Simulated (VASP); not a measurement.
Crystal: Ca2C.

```
C Ca
1.0
     0.00000    3.12858    3.19115
     3.12858    0.00000    3.19115
     3.12858    3.12858    0.00000
C Ca
1 2
Direct
  0.00000 0.00000 0.00000
  0.25000 0.25000 0.25000
  0.75000 0.75000 0.75000
```

This cell differs from its parent crystal: uniaxial z strain +2.0%.

Base run:

| Quantity | Value |
| --- | --- |
| Program | VASP 6.6.1 |
| Functional | PBE |
| Potentials or basis | VASP PAW PBE potentials, release 64 (C, Ca_sv) |
| Cutoff | 520 eV |
| k mesh | 8 × 8 × 8 |
| Occupations | fermi-dirac, width 0.02 eV |
| Spin | no spin polarisation |

Its results: band gap on the k mesh 0.13 eV; pressure -0.2 GPa.

The run is repeated on the same cell with these changes: functional from PBE to r2SCAN. What comes out?

Band gap on the k mesh 0.32 eV; pressure -0.7 GPa.

Caveats: the structure was generated, so it needn't be the stable form of Ca2C; semilocal functionals underestimate gaps, and a narrow one can read as zero; the PAW data sets were made with another functional, which shifts forces and pressure a little (at least some runs).

A k mesh can miss the band edges.

Wall time of the runs with 3 atoms in the input: PBE single point, 2.6 min; r2SCAN single point, 11 min. They ran on one MPI rank of AMD EPYC 7R43 (Zen 3). Launch command: `mpirun -np 1 vasp_std > vasp.out`. Each time covers all that its run computed. The hosts were shared, so the times are rough.
